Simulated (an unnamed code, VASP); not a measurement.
WS2: VASP beside the unnamed code

INCAR

```
SYSTEM = WS2
  PREC = Accurate
  ENCUT = 400
  EDIFF = 1E-6
  ISMEAR = 0
  SIGMA = 0.04
  LREAL = .False.
  LASPH = .True.
  NELM = 120
  ALGO = Normal
  ISIF = 2
  LWAVE = .False.
  LCHARG = .False.
  LDIPOL = .True.
  IDIPOL = 3
  DIPOL = 0.5 0.5 0.614
  GGA = PS
  IVDW = 13
  NBANDS = 49
  GGA_COMPAT = .False.
  NELMDL = -8
```

Contents of KPOINTS:

```
Automatic mesh
0
Gamma
  9 9 1
  0 0 0
```

File POSCAR:

```
WS2
1.0
    0.0000000285      5.4225969187      0.0000000000
   -4.6961067004     -2.7112984347      0.0000000000
    0.0000000000      0.0000000000     32.8000028510
S W
6 3
Direct
    0.3333333333      0.1666666667      0.5659738724
    0.0000000000      0.5000000000      0.5659444782
    0.6666666667      0.8333333333      0.5660694231
    0.3333333333      0.1666666667      0.6620113012
    0.0000000000      0.5000000000      0.6620019826
    0.6666666667      0.8333333333      0.6618702497
    0.6666626400      0.4994703709      0.6140612715
    0.3328077309      0.8333373600      0.6140612715
    0.0005296291      0.1671922691      0.6140612715
```

Input for the unnamed code:

```yaml
crystal:
  lattice:
    - [2.85e-08, 5.4225969187, 0.0]
    - [-4.6961067004, -2.7112984347, 0.0]
    - [0.0, 0.0, 32.800002851]
  atoms:
    - { symbol: S, position: [0.3333333333, 0.1666666667, 0.5659738724] }
    - { symbol: S, position: [0.0, 0.5, 0.5659444782] }
    - { symbol: S, position: [0.6666666667, 0.8333333333, 0.5660694231] }
    - { symbol: W, position: [0.66666264, 0.4994703709, 0.6140612715] }
    - { symbol: W, position: [0.3328077309, 0.83333736, 0.6140612715] }
    - { symbol: W, position: [0.0005296291, 0.1671922691, 0.6140612715] }
    - { symbol: S, position: [0.3333333333, 0.1666666667, 0.6620113012] }
    - { symbol: S, position: [0.0, 0.5, 0.6620019826] }
    - { symbol: S, position: [0.6666666667, 0.8333333333, 0.6618702497] }
basis:
  ecutwfc: 420
kpoints:
  mp_grid: { grid: [9, 9, 1] }
hamiltonian:
  xc: pbesol
  dispersion: d4
  pseudopotentials: { kind: paw, paw: { folder: soft_1 } }
scf:
  occupations: { method: gaussian, width: 0.04 }
  n_extra_bands: 9
  max_iter: 160
output:
  forces: true
  eigenvalues: true
  write_density: true
  write_potential: true
  elf: true
  volumetric_format: npy
efield:
  axis: 3
  dipole_correction: true
```

Alike in both runs: task single point; functional PBEsol; dispersion D4; k mesh 9 × 9 × 1; occupations gaussian, width 0.04 eV; no spin polarisation.

|  | VASP | unnamed code |
| --- | --- | --- |
| version | VASP 6.6.1 | unnamed code |
| potentials or method | VASP PAW PBE potentials, release 64 (S, W_sv), cutoff 400 eV | scalar-relativistic, plane waves, PAW |
| valence electrons in the cell | 78 | 78 |

```tsv
	VASP	unnamed code	unnamed code less VASP
gap on the k mesh at the Fermi level (eV)	2.02	2.01	-0.004
least direct gap on the mesh (eV)	2.02	2.01	-0.004
rms of the force components (eV/Å)	0.046	0.052	+0.0055
```

VASP's potentials were made for PBE, not for PBEsol, and the unnamed code warns of the same on its side. The unnamed code's warnings: near symmetry operation missed by atoms, xc potential rough in thin density.

Spin-orbit coupling is off throughout.

Time and hardware:

- unnamed code: 26 s of wall time on 2 threads of an AMD EPYC 7R13 (Zen 3), started by `dft run input.yaml --threads 2 --pin off --max-ram 22528MiB --backend cpu --events-out ev --progress --plain --runs-dir out`.

Each time is that of a single run on a shared host, so it is rough. A run may also have computed things that aren't shown. The unnamed code was a development build. These times show the scale of the cost.
